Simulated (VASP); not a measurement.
# ZnSe (Imm2) in VASP: single point with PBE

Aim: the single point of ZnSe with PBE.

All numbers are computed with VASP 6.6.1; they aren't measurements. Logs are shortened: lines on timing, memory, paths and dates and some standing lists are left out, and cuts for length are marked.

## Step 1: The cell of the first run

It takes space group Imm2 (No. 44, orthorhombic). The conventional cell has a = 4.008 Å, b = 4.008 Å, c = 5.668 Å, α = 90.00°, β = 90.00°, γ = 90.00°. Within 3.1 Å of Zn (site symmetry mm2) lie 4 Se at 2.37 to 2.54 Å. Within 3.1 Å of Se (site symmetry mm2) lie 4 Zn at 2.37 to 2.54 Å.

## Step 2: Single point, PBE (one atom moved)

File INCAR:

```
PREC = Accurate
ENCUT = 500
EDIFF = 1E-6
ISMEAR = 0
SIGMA = 0.02
LREAL = False
LASPH = True
NELM = 120
ALGO = Normal
ISIF = 2
LWAVE = False
LCHARG = False
GGA = PE
NBANDS = 16
GGA_COMPAT = False
```

File KPOINTS:

```
Automatic mesh
0
Gamma
  8 8 8
```

File POSCAR:

```
ZnSe
1.0
    0.0000000000      2.8338000000      2.8338000000
    2.8338000000      0.0000000000      2.8338000000
    2.8338000000      2.8338000000      0.0000000000
Zn Se
1 1
Direct
    0.0000000000      0.0000000000      0.0000000000
    0.7764662291      0.7235337709      0.7764662291
```

Potentials or basis: VASP PAW PBE potentials, release 64 (Zn, Se).

Command:

```sh
$ cat potpaw_PBE.64/Zn/POTCAR potpaw_PBE.64/Se/POTCAR > POTCAR
$ mpirun -np 1 vasp_std > vasp.out
```

OUTCAR:

```text
PREC = Accurate
   ENCUT = 500
   EDIFF = 1E-6
   ISMEAR = 0
   LREAL = False
   LASPH = True
   NELM = 120
   ISIF = 2
   GGA = PE

 ion  position               nearest neighbor table
   1  0.000  0.000  0.000-   2 2.37   2 2.37   2 2.54   2 2.54
   2  0.776  0.724  0.776-   1 2.37   1 2.37   1 2.54   1 2.54

  LATTYP: Found a face centered cubic cell.
 ALAT       =     5.6676000000

  Lattice vectors:

 A1 = (   0.0000000000,   2.8338000000,   2.8338000000)
 A2 = (   2.8338000000,   0.0000000000,   2.8338000000)
 A3 = (   2.8338000000,   2.8338000000,   0.0000000000)

Analysis of symmetry for initial positions (statically):
=====================================================================
 Subroutine PRICEL returns:
 Original cell was already a primitive cell.

 Routine SETGRP: Setting up the symmetry group for a
 face centered cubic supercell.

 Subroutine GETGRP returns: Found  4 space group operations
 (whereof  4 operations were pure point group operations)
 out of a pool of 48 trial point group operations.

The static configuration has the point symmetry C_2v.

Analysis of symmetry for dynamics (positions and initial velocities):
=====================================================================
 Subroutine PRICEL returns:
 Original cell was already a primitive cell.

 Routine SETGRP: Setting up the symmetry group for a
 face centered cubic supercell.

 Subroutine GETGRP returns: Found  4 space group operations
 (whereof  4 operations were pure point group operations)
 out of a pool of 48 trial point group operations.

The dynamic configuration has the point symmetry C_2v.

 Subroutine INISYM returns: Found  4 space group operations
 (whereof  4 operations are pure point group operations),
 and found     1 'primitive' translations

----------------------------------------------------------------------------------------

                                     Primitive cell

  volume of cell :      45.5132

  direct lattice vectors                    reciprocal lattice vectors
     0.000000000  2.833800000  2.833800000    -0.176441527  0.176441527  0.176441527
     2.833800000  0.000000000  2.833800000     0.176441527 -0.176441527  0.176441527
     2.833800000  2.833800000  0.000000000     0.176441527  0.176441527 -0.176441527

  length of vectors
     4.007598393  4.007598393  4.007598393     0.305605690  0.305605690  0.305605690

  position of ions in fractional coordinates (direct lattice)
     0.000000000  0.000000000  0.000000000
     0.776466229  0.723533771  0.776466229

  ion indices of the primitive-cell ions
   primitive index   ion index
                 1           1
                 2           2

----------------------------------------------------------------------------------------

 KPOINTS: Automatic mesh

Automatic generation of k-mesh.
 Grid dimensions read from file:
 generate k-points for:    8    8    8

 Generating k-lattice:

  Cartesian coordinates                     Fractional coordinates (reciprocal lattice)
    -0.022055191  0.022055191  0.022055191     0.125000000  0.000000000  0.000000000
     0.022055191 -0.022055191  0.022055191     0.000000000  0.125000000  0.000000000
     0.022055191  0.022055191 -0.022055191     0.000000000  0.000000000  0.125000000

  Length of vectors
     0.038200711  0.038200711  0.038200711

  Shift w.r.t. Gamma in fractional coordinates (k-lattice)
     0.000000000  0.000000000  0.000000000

 Subroutine IBZKPT returns following result:
 ===========================================

 Found     95 irreducible k-points:

 Following reciprocal coordinates:
            Coordinates               Weight
  0.000000  0.000000  0.000000      1.000000
  0.125000  0.000000  0.000000      4.000000
  0.000000  0.125000  0.000000      4.000000
  0.250000  0.000000  0.000000      4.000000
  0.000000  0.250000  0.000000      4.000000
  0.375000  0.000000  0.000000      4.000000
[... 16 lines left out ...]
  0.500000  0.375000  0.500000      4.000000
 -0.375000  0.125000  0.000000      8.000000
 [... further k-points ...]
   k-points           NKPTS =     95   k-points in BZ     NKDIM =     95   number of bands    NBANDS=     16
   number of dos      NEDOS =    301   number of ions     NIONS =      2
   total plane-waves  NPLWV =  27000
   dimension x,y,z NGX =    30 NGY =   30 NGZ =   30
   dimension x,y,z NGXF=    60 NGYF=   60 NGZF=   60
   ions per type =               1   1
   NGX,Y,Z   is equivalent  to a cutoff of  12.44, 12.44, 12.44 a.u.
   NGXF,Y,Z  is equivalent  to a cutoff of  24.89, 24.89, 24.89 a.u.
 SYSTEM =  unknown system
   PREC   = accura    normal or accurate (medium, high low for compatibility)
   ISTART =      0    job   : 0-new  1-cont  2-samecut
   ICHARG =      2    charge: 1-file 2-atom 10-const
   ISPIN  =      1    spin polarized calculation?
   LNONCOLLINEAR =      F non collinear calculations
   LSORBIT =      F    spin-orbit coupling
   LASPH  =      T    aspherical Exc in radial PAW
   ENCUT  =  500.0 eV  36.75 Ry    6.06 a.u.   7.31  7.31  7.31*2*pi/ulx,y,z
   NELM   =    120;   NELMIN=  2; NELMDL= -5     # of ELM steps
   EDIFF  = 0.1E-05   stopping-criterion for ELM
   LREAL  =      F    real-space projection
   EDIFFG = 0.1E-04   stopping-criterion for IOM
   NSW    =      0    number of steps for IOM
   IBRION =     -1    ionic relax: 0-MD 1-quasi-New 2-CG
   NFREE  =      0    steps in history (QN), initial steepest desc. (CG)
   ISIF   =      2    stress and relaxation
   ISYM   =      2    0-nonsym 1-usesym 2-fastsym
   POTIM  = 0.5000    time-step for ionic-motion
   TEBEG  =    0.0;   TEEND  =   0.0 temperature during run
   PSTRESS=    0.0 pullay stress
   NELECT =      18.0000    total number of electrons
   NUPDOWN=      -1.0000    fix difference up-down
   EMIN   =  10.00;   EMAX   =-10.00  energy-range for DOS
   EFERMI =   0.00;   METHOD = LEGACY
   ISMEAR =     0;   SIGMA  =   0.02  broadening in eV -4-tet -1-fermi 0-gaus
   EFERMI_NEDOS =   21; number of points for ismear=-14 and -15
   IALGO  =     38    algorithm
   IMIX   =      4    mixing-type and parameters
     AMIX     =   0.40;   BMIX     =  1.00
     AMIX_MAG =   1.60;   BMIX_MAG =  1.00
  volume/ion in A,a.u.               =      22.76       153.57
  Fermi-wavevector in a.u.,A,eV,Ry     =   1.201673  2.270834 19.647073  1.444019
  Thomas-Fermi vector in A             =   2.337476
   LORBIT       =      0    0 simple, 1 ext, 2 COOP (PROOUT), +10 PAW based schemes
   GGA     = PE    functional components
   LHFCALC =     F    Hartree Fock is set to
   AEXX    =    0.0000 exact exchange contribution
   IVDW    =     0    specifies the selected vdW correction
   LEPSILON=     F    determine dielectric tensor
   LRPA    =     F    only Hartree local field effects (RPA)
 non-spin polarized calculation
 Gauss-broadening in eV      SIGMA  =   0.02
  energy-cutoff  :      500.00
  volume of cell :       45.51
 maximum number of plane-waves:      1174
 NGX is ok and might be reduce to    30
   NGX = 15   NGY = 15   NGZ = 15

 number of electron      18.0000010 magnetization

 Free energy of the ion-electron system (eV)
  ---------------------------------------------------
  ext. energy  EPLUGINS =         0.00000000
  ---------------------------------------------------
  free energy    TOTEN  =        -5.95624171 eV

  energy without entropy =       -5.95624171  energy(sigma->0) =       -5.95624171

 E-fermi :   1.8316     XC(G=0):  -9.3213

 val. band max:        1.7411566168   @ k =   0.0000   0.0000   0.0000
 cond. band min:       2.9168263879   @ k =   0.0000   0.0000   0.0000
 fundamental gap:      1.1756697710
 Fermi energy:         1.8315759169

 k-point     1 :       0.0000    0.0000    0.0000
  band No.  band energies     occupation
      1     -11.6653      2.00000
      2      -5.0525      2.00000
      3      -4.9703      2.00000
      4      -4.8884      2.00000
      5      -4.6021      2.00000
      6      -4.5958      2.00000
[... 8 lines left out ...]
     15      13.0532      0.00000
     16      13.0719      0.00000

 k-point     2 :       0.1250    0.0000    0.0000
  band No.  band energies     occupation
      1     -11.5681      2.00000
      2      -5.0366      2.00000
      3      -4.9627      2.00000
      4      -4.8786      2.00000
      5      -4.6031      2.00000
      6      -4.5949      2.00000
[... 8 lines left out ...]
     15      12.3390      0.00000
     16      12.5097      0.00000

 k-point     3 :       0.0000    0.1250    0.0000
  band No.  band energies     occupation
      1     -11.5616      2.00000
      2      -5.0464      2.00000
      3      -4.9478      2.00000
      4      -4.8741      2.00000
      5      -4.6041      2.00000
      6      -4.5991      2.00000
[... 8 lines left out ...]
     15      12.2259      0.00000
     16      12.4566      0.00000

 k-point     4 :       0.2500    0.0000    0.0000
  band No.  band energies     occupation
      1     -11.3164      2.00000
      2      -5.0002      2.00000
      3      -4.9385      2.00000
      4      -4.8278      2.00000
      5      -4.6018      2.00000
      6      -4.5875      2.00000
[... 8 lines left out ...]
     15      12.1536      0.00000
     16      12.3482      0.00000
[... 324 lines left out ...]
 k-point    22 :       0.1250    0.0000    0.5000
  band No.  band energies     occupation
      1     -10.8704      2.00000
      2      -4.9358      2.00000
      3      -4.9119      2.00000
      4      -4.5980      2.00000
      5      -4.5855      2.00000
      6      -4.4348      2.00000
[... 8 lines left out ...]
     15      14.2166      0.00000
     16      14.5940      0.00000

 k-point    23 :       0.5000    0.3750    0.5000
  band No.  band energies     occupation
      1     -10.8177      2.00000
      2      -4.8707      2.00000
      3      -4.7976      2.00000
      4      -4.6608      2.00000
      5      -4.5756      2.00000
      6      -4.4739      2.00000
[... 8 lines left out ...]
     15      13.7909      0.00000
     16      14.9152      0.00000

 k-point    24 :      -0.3750    0.1250    0.0000
  band No.  band energies     occupation
      1     -10.9091      2.00000
      2      -4.9529      2.00000
      3      -4.8872      2.00000
      4      -4.6290      2.00000
      5      -4.5814      2.00000
      6      -4.5032      2.00000
[... 8 lines left out ...]
     15      13.0058      0.00000
     16      14.6742      0.00000

 [... further k-points ...]

------------------------ aborting loop because EDIFF is reached ----------------------------------------

  FORCE on cell =-STRESS in cart. coord.  units (eV):
  Direction    XX          YY          ZZ          XY          YZ          ZX
  --------------------------------------------------------------------------------------
  -------------------------------------------------------------------------------------
  Total        0.8982410      0.7223214      0.8982410      0.0000000     -0.0000000      0.8907108
  in kB       31.6202926     25.4274876     31.6202926      0.0000000     -0.0000000     31.3552107
  external PRESSURE =      29.5560243 kB  Pullay stress =       0.0000000 kB

 VOLUME and BASIS-vectors are now :
 -----------------------------------------------------------------------------
  energy-cutoff  :      500.00
  volume of cell :       45.51
      direct lattice vectors                 reciprocal lattice vectors
     0.000000000  2.833800000  2.833800000    -0.176441527  0.176441527  0.176441527
     2.833800000  0.000000000  2.833800000     0.176441527 -0.176441527  0.176441527
     2.833800000  2.833800000  0.000000000     0.176441527  0.176441527 -0.176441527

 POSITION                                       TOTAL-FORCE (eV/Angst)
 -----------------------------------------------------------------------------------
      0.00000      0.00000      0.00000         0.000000      0.845124      0.000000
      4.25070      4.40070      4.25070         0.000000     -0.845124      0.000000
 -----------------------------------------------------------------------------------
    total drift:                               -0.000001      0.000226     -0.000000

  FREE ENERGIE OF THE ION-ELECTRON SYSTEM (eV)
  ---------------------------------------------------
  free  energy   TOTEN  =        -5.9562417093 eV

  energy  without entropy=       -5.9562417093  energy(sigma->0) =       -5.95624171
```

It took 26 s on 1 thread of Intel Xeon 6975P-C (Granite Rapids), shared host; peak memory 0.21 GiB.

Results:

| Item | Value |
| --- | --- |
| Free energy | -5.9562 eV |
| Pressure | 3.0 GPa |
| Largest force | 0.845 eV/Å |
| Band gap on the k mesh | 1.18 eV, direct |

Forces in eV/Å, atoms in the order of the input:
```
Zn   0.000  0.845  0.000
Se   0.000 -0.845  0.000
```

Levels at points of the mesh, in eV from the valence-band top:
```
           k point  band 6  band 7  band 8  band 9  band 10  band 11  band 12  band 13
(0.00, 0.00, 0.00)   -6.34   -0.34   -0.10    0.00     1.18     5.62     5.66     5.85
(0.50, 0.00, 0.00)   -6.17   -5.14   -1.19   -0.76     2.28     5.82     6.52     8.34
(0.00, 0.50, 0.00)   -6.20   -5.54   -1.21   -0.82     2.56     6.00     6.72     8.53
(0.50, 0.50, 0.00)   -6.16   -4.90   -2.30   -2.27     2.82     3.31    10.58    11.15
(0.50, 0.00, 0.50)   -6.16   -4.84   -2.41   -2.23     2.69     3.48    10.56    10.87
```

Caveat: the cell differs from its parent crystal (one atom moved).
